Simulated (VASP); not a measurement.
# NaHC4O4 (Pc) in VASP: single point with PBE+D3(BJ)

Aim: the single point of NaHC4O4 with PBE+D3(BJ).

Program: VASP 6.6.1. These are calculated values, not measurements. Logs are shortened: lines on timing, memory, paths and dates and some standing lists are left out, and cuts for length are marked.

## 1. The cell of the first run

The structure is monoclinic, space group Pc (No. 7). The conventional cell has a = 3.830 Å, b = 7.747 Å, c = 9.555 Å, α = 90.00°, β = 100.03°, γ = 90.00°. Na (site symmetry 1) has 4 O at 2.24 to 2.39 Å and 1 C at 2.98 Å within 3.0 Å. H (site symmetry 1) has 1 O at 1.04 Å within 1.4 Å. C (site symmetry 1) has 1 O at 1.26 Å and 2 C at 1.44 to 1.50 Å within 1.7 Å. C (site symmetry 1) has 1 O at 1.30 Å and 2 C at 1.44 to 1.46 Å within 1.7 Å. Within 1.7 Å of C (site symmetry 1) lie 1 O at 1.25 Å and 2 C at 1.46 to 1.50 Å. C (site symmetry 1) has 1 O at 1.23 Å and 2 C at 1.50 Å within 1.6 Å. O (site symmetry 1) has 1 C at 1.26 Å and 1 H at 1.53 Å within 1.7 Å. O (site symmetry 1) has 1 H at 1.04 Å and 1 C at 1.30 Å within 1.4 Å.

## 2. Single point, PBE+D3(BJ) (atoms taken out, then relaxed in part)

The input, INCAR:

```
PREC = Accurate
ENCUT = 520
EDIFF = 1E-6
ISMEAR = 0
SIGMA = 0.02
LREAL = Auto
LASPH = True
NELM = 60
ALGO = Normal
ISIF = 2
LWAVE = False
LCHARG = False
GGA = PE
IVDW = 12
NBANDS = 64
```

The input, KPOINTS:

```
regular mesh
0
Gamma
  6 4 2
```

The input, POSCAR:

```
NaHC4O4
1.0
    3.8298007454      0.0000000000     -0.0575379741
    0.0000000000      7.7472187471      0.0000000000
   -1.5233965026      0.0000000000      9.4328579562
Na H C O
2 2 8 8
Direct
    0.4350722932      0.1577419371      0.3761937244
    0.4350722932      0.8422580629      0.8761937244
    0.7177641561      0.4562832565      1.0056325389
    0.7177641561      0.5437167435      0.5056325389
    0.3151906874      0.5687373781      0.2870523693
    0.3151906874      0.4312626219      0.7870523693
    0.0644793810      0.5509138272      0.1563497980
    0.0644793810      0.4490861728      0.6563497980
    0.0970444287      0.7324048145      0.1201721456
    0.0970444287      0.2675951855      0.6201721456
    0.3450526449      0.7578331559      0.2591464135
    0.3450526449      0.2421668441      0.7591464135
    0.4585579400      0.4653950342      0.3820381835
    0.4585579400      0.5346049658      0.8820381835
    0.8885309516      0.4178772377      0.0974411909
    0.8885309516      0.5821227623      0.5974411909
    0.9851450133      0.8271600573      0.0164066668
    0.9851450133      0.1728399427      0.5164066668
    0.5066842769      0.8803811203      0.3216782446
    0.5066842769      0.1196188797      0.8216782446
```

Potentials or basis: VASP PAW PBE potentials, release 64 (Na_pv, H, C, O).

Launch:

```
cat potpaw_PBE.64/Na_pv/POTCAR potpaw_PBE.64/H/POTCAR potpaw_PBE.64/C/POTCAR potpaw_PBE.64/O/POTCAR > POTCAR
mpirun -np 1 vasp_std > vasp.out
```

OUTCAR:

```text
PREC = Accurate
   ENCUT = 520
   EDIFF = 1E-6
   ISMEAR = 0
   LREAL = Auto
   LASPH = True
   NELM = 60
   ISIF = 2
   GGA = PE
   IVDW = 12
 IVDW          = 12

 ion  position               nearest neighbor table
   1  0.435  0.158  0.376-  19 2.24  18 2.29  18 2.36
   2  0.435  0.842  0.876-  20 2.24  17 2.29  17 2.36
   3  0.718  0.456  0.006-  15 1.04
   4  0.718  0.544  0.506-  16 1.04
   5  0.315  0.569  0.287-  13 1.26   7 1.44  11 1.50
   6  0.315  0.431  0.787-  14 1.26   8 1.44  12 1.50
   7  0.064  0.551  0.156-  15 1.30   5 1.44   9 1.46
   8  0.064  0.449  0.656-  16 1.30   6 1.44  10 1.46
   9  0.097  0.732  0.120-  17 1.25   7 1.46  11 1.50
  10  0.097  0.268  0.620-  18 1.25   8 1.46  12 1.50
  11  0.345  0.758  0.259-  19 1.23   5 1.50   9 1.50
  12  0.345  0.242  0.759-  20 1.23   6 1.50  10 1.50
  13  0.459  0.465  0.382-   5 1.26
  14  0.459  0.535  0.882-   6 1.26
  15  0.889  0.418  0.097-   3 1.04   7 1.30
  16  0.889  0.582  0.597-   4 1.04   8 1.30
  17  0.985  0.827  0.016-   9 1.25   2 2.29   2 2.36
  18  0.985  0.173  0.516-  10 1.25   1 2.29   1 2.36
  19  0.507  0.880  0.322-  11 1.23   1 2.24
  20  0.507  0.120  0.822-  12 1.23   2 2.24

  LATTYP: Found a simple monoclinic cell.
 ALAT       =     3.8302329391
 B/A-ratio  =     2.0226495021
 C/A-ratio  =     2.4946471272
 COS(beta)  =    -0.1742450715

  Lattice vectors:

 A1 = (   3.8298007454,   0.0000000000,  -0.0575379741)
 A2 = (   0.0000000000,   7.7472187471,   0.0000000000)
 A3 = (  -1.5233965026,   0.0000000000,   9.4328579562)

Analysis of symmetry for initial positions (statically):
=====================================================================
 Subroutine PRICEL returns:
 Original cell was already a primitive cell.

 Routine SETGRP: Setting up the symmetry group for a
 simple monoclinic supercell.

 Subroutine GETGRP returns: Found  2 space group operations
 (whereof  1 operations were pure point group operations)
 out of a pool of  4 trial point group operations.

The static configuration has the point symmetry C_1 .
 The point group associated with its full space group is C_1h.

Analysis of symmetry for dynamics (positions and initial velocities):
=====================================================================
 Subroutine PRICEL returns:
[... 141 lines left out ...]
   LSORBIT =      F    spin-orbit coupling
   LASPH  =      T    aspherical Exc in radial PAW
   ENCUT  =  520.0 eV  38.22 Ry    6.18 a.u.   7.12 14.40 17.77*2*pi/ulx,y,z
   NELM   =     60;   NELMIN=  2; NELMDL= -5     # of ELM steps
   EDIFF  = 0.1E-05   stopping-criterion for ELM
   LREAL  =      T    real-space projection
   EDIFFG = 0.1E-04   stopping-criterion for IOM
   NSW    =      0    number of steps for IOM
[... 5 lines left out ...]
   TEBEG  =    0.0;   TEEND  =   0.0 temperature during run
   PSTRESS=    0.0 pullay stress
   NELECT =      96.0000    total number of electrons
   NUPDOWN=      -1.0000    fix difference up-down
   EMIN   =  10.00;   EMAX   =-10.00  energy-range for DOS
   EFERMI =   0.00;   METHOD = LEGACY
   ISMEAR =     0;   SIGMA  =   0.02  broadening in eV -4-tet -1-fermi 0-gaus
   EFERMI_NEDOS =   21; number of points for ismear=-14 and -15
   IALGO  =     38    algorithm
   IMIX   =      4    mixing-type and parameters
     AMIX     =   0.40;   BMIX     =  1.00
     AMIX_MAG =   1.60;   BMIX_MAG =  1.00
  volume/ion in A,a.u.               =      13.96        94.21
  Fermi-wavevector in a.u.,A,eV,Ry     =   1.146908  2.167341 17.897068  1.315397
  Thomas-Fermi vector in A             =   2.283590
   LORBIT       =      0    0 simple, 1 ext, 2 COOP (PROOUT), +10 PAW based schemes
   GGA     = PE    functional components
   LHFCALC =     F    Hartree Fock is set to
   AEXX    =    0.0000 exact exchange contribution
   IVDW    =    12    specifies the selected vdW correction
   LEPSILON=     F    determine dielectric tensor
   LRPA    =     F    only Hartree local field effects (RPA)
 non-spin polarized calculation
 Gauss-broadening in eV      SIGMA  =   0.02
  energy-cutoff  :      520.00
  volume of cell :      279.20
 maximum number of plane-waves:      7562
   NGX = 15   NGY = 29   NGZ = 35

 number of electron      96.0000032 magnetization

 Free energy of the ion-electron system (eV)
  ---------------------------------------------------
  ext. energy  EPLUGINS =         0.00000000
  ---------------------------------------------------
  free energy    TOTEN  =      -138.86237483 eV

  energy without entropy =     -138.86237483  energy(sigma->0) =     -138.86237483

 E-fermi :  -0.1542     XC(G=0):  -7.5930

 val. band max:       -0.3094622888   @ k =   0.5000   0.5000   0.0000
 cond. band min:       2.3078185150   @ k =   0.0000   0.5000   0.0000
 fundamental gap:      2.6172808038
 Fermi energy:        -0.1542021318

 k-point     1 :       0.0000    0.0000    0.0000
  band No.  band energies     occupation
      1     -22.6203      2.00000
      2     -22.6050      2.00000
      3     -22.5791      2.00000
      4     -22.5296      2.00000
      5     -22.5172      2.00000
      6     -22.5171      2.00000
[... 1501 lines left out ...]
     59       7.9106      0.00000
     60       7.9106      0.00000
 [bands above 60 left out]

------------------------ aborting loop because EDIFF is reached ----------------------------------------

 Edisp (eV)   -1.52611

 E8    (eV) :    -0.4679

  FORCE on cell =-STRESS in cart. coord.  units (eV):
  Direction    XX          YY          ZZ          XY          YZ          ZX
  --------------------------------------------------------------------------------------
  -------------------------------------------------------------------------------------
  Total       0.28940     1.29386     1.15494     0.00000     0.00000     0.68366
  in kB       1.66070     7.42486     6.62763     0.00000     0.00000     3.92322
  external pressure =        5.24 kB  Pullay stress =        0.00 kB

 VOLUME and BASIS-vectors are now :
 -----------------------------------------------------------------------------
  energy-cutoff  :      520.00
  volume of cell :      279.20
      direct lattice vectors                 reciprocal lattice vectors
     3.829800745  0.000000000 -0.057537974     0.261745268  0.000000000  0.042271582
     0.000000000  7.747218747  0.000000000     0.000000000  0.129078581  0.000000000
    -1.523396503  0.000000000  9.432857956     0.001596578  0.000000000  0.106270255

 POSITION                                       TOTAL-FORCE (eV/Angst)
 -----------------------------------------------------------------------------------
      1.09315      1.22206      3.52355         0.003494     -0.001565     -0.004583
      0.33145      6.52516      8.23998         0.003494      0.001565     -0.004583
      2.74031      3.53493      0.01183        -0.048840     -0.009169     -0.062537
      1.97861      4.21229      4.72826        -0.048840      0.009169     -0.062537
      0.76982      4.40613      2.68959        -0.093988      0.192145     -0.193101
      0.00812      3.34109      7.40602        -0.093988     -0.192145     -0.193101
[... 12 lines left out ...]
      1.45046      6.82051      3.00519         0.163176      0.299936      0.177777
      0.68876      0.92671      7.72162         0.163176     -0.299936      0.177777
 -----------------------------------------------------------------------------------
    total drift:                               -0.017875      0.000000     -0.009876

  FREE ENERGIE OF THE ION-ELECTRON SYSTEM (eV)
  ---------------------------------------------------
  free  energy   TOTEN  =      -140.3884808025 eV

  energy  without entropy=     -140.3884808025  energy(sigma->0) =     -140.38848080
```

It took 7 min on 1 thread of Intel Xeon Platinum 8375C at 2.90GHz (Ice Lake), shared host; peak memory 0.49 GiB.

What came out:

```yaml
Free_energy: -140.3885 eV
Pressure: 0.5 GPa
Largest_force: 0.385 eV/Å
Band_gap_on_the_k_mesh: 2.62 eV (least direct gap 2.71 eV)
Dispersion_energy_per_atom: -0.076 eV
```

Forces in eV/Å, atoms in the order of the input:
```
Na   0.003 -0.002 -0.005
Na   0.003  0.002 -0.005
H   -0.049 -0.009 -0.063
H   -0.049  0.009 -0.063
C   -0.094  0.192 -0.193
C   -0.094 -0.192 -0.193
C    0.105  0.127  0.101
C    0.105 -0.127  0.101
C    0.058 -0.183  0.263
C    0.058  0.183  0.263
C   -0.148 -0.293 -0.179
C   -0.148  0.293 -0.179
O    0.105 -0.175  0.230
O    0.105  0.175  0.230
O   -0.070 -0.133 -0.068
O   -0.070  0.133 -0.068
O   -0.074  0.195 -0.266
O   -0.074 -0.195 -0.266
O    0.163  0.300  0.178
O    0.163 -0.300  0.178
```

Caveat: the cell differs from its parent crystal (atoms taken out, then relaxed in part).
